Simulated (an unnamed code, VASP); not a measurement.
**Hf: VASP beside the unnamed code**

Contents of POSCAR:

```
Hf
1.0
    0.0000000000      2.2352673600      2.2352673600
    2.2352673600      0.0000000000      2.2352673600
    2.2352673600      2.2352673600      0.0000000000
Hf
1
Direct
    0.0000000000      0.0000000000      0.0000000000
```

INCAR.step1

```
SYSTEM = Hf
PREC = Accurate
ENCUT = 550
ISMEAR = 0
SIGMA = 0.1
LREAL = .False.
LASPH = .True.
NELM = 120
GGA = PE
ALGO = Normal
EDIFF = 1E-5
LWAVE = .True.
LCHARG = .False.
GGA_COMPAT = .False.
IBRION = 2
ISIF = 3
EDIFFG = -0.005
NELMIN = 4
NSW = 100
```

Contents of INCAR.step2:

```
SYSTEM = Hf
PREC = Accurate
ENCUT = 550
EDIFF = 1E-7
ISMEAR = 0
SIGMA = 0.1
LREAL = .False.
LASPH = .True.
NELM = 120
ALGO = Normal
ISIF = 3
LWAVE = .False.
LCHARG = .False.
METAGGA = R2SCAN
LMIXTAU = .True.
IBRION = 2
NSW = 100
EDIFFG = -0.002
ISTART = 1
GGA_COMPAT = .False.
NELMIN = 4
```

KPOINTS

```
Automatic mesh
0
Gamma
  16 16 16
  0 0 0
```

Input for the unnamed code:

```yaml
crystal:
  lattice:
    - [0.0, 2.23526736, 2.23526736]
    - [2.23526736, 0.0, 2.23526736]
    - [2.23526736, 2.23526736, 0.0]
  atoms:
    - { symbol: Hf, position: [0.0, 0.0, 0.0] }
basis:
  ecutwfc: 500
kpoints:
  mp_grid: { grid: [16, 16, 16] }
hamiltonian:
  xc: r2scan
  pseudopotentials: { kind: paw, paw: { folder: soft_1 } }
scf:
  occupations: { method: gaussian, width: 0.1 }
output:
  forces: true
  stress: true
  eigenvalues: true
  write_density: true
  write_potential: true
  elf: true
  volumetric_format: npy
relax:
  adjacent_minimum: "off"
  f_tol: 0.002
  max_steps: 80
  cell: { stress_tol: 0.02 }
```

Alike in both runs: task relaxation of cell and atoms; functional r2SCAN; k mesh 16 × 16 × 16; occupations gaussian, width 0.1 eV; no spin polarisation.

|  | VASP | unnamed code |
| --- | --- | --- |
| version | VASP 6.6.1 | unnamed code |
| potentials or method | VASP PAW PBE potentials, release 64 (Hf_pv) | scalar-relativistic, plane waves, PAW |
| plane-wave cutoff (eV) | 550 | 500 |
| valence electrons in the cell | 10 | 26 |

|  | VASP | unnamed code | unnamed code less VASP |
| --- | --- | --- | --- |
| gap on the k mesh at the Fermi level, each at its own relaxed structure (eV) | none | none | - |
| relaxed volume (Å³/atom) | 22.36 | 22.47 | +0.111 |
| relaxed length of the cell vector where the two differ most in proportion (Å) | 3.162 | 3.167 | +0.0052 |

VASP's potentials were made for PBE, not for r2SCAN. A gap of «none» marks a metal or a gap that the smearing closes. VASP's potentials hold 10 valence electrons a cell and the unnamed code's 26, so a difference there can come from the potentials and not from the codes.

Spin-orbit coupling is off throughout.

Time and hardware:

- unnamed code: 38 s of wall time on 2 threads of an AMD EPYC (Zen 3), started by `dft run input.yaml --threads 2 --pin off --max-ram 5120MiB --backend cpu --events-out ev --progress --plain --runs-dir out`.

Each run was timed once on a host shared with other jobs, which can slow it. The unnamed code's time covers its whole relaxation, of 4 steps. The unnamed code was a development build.
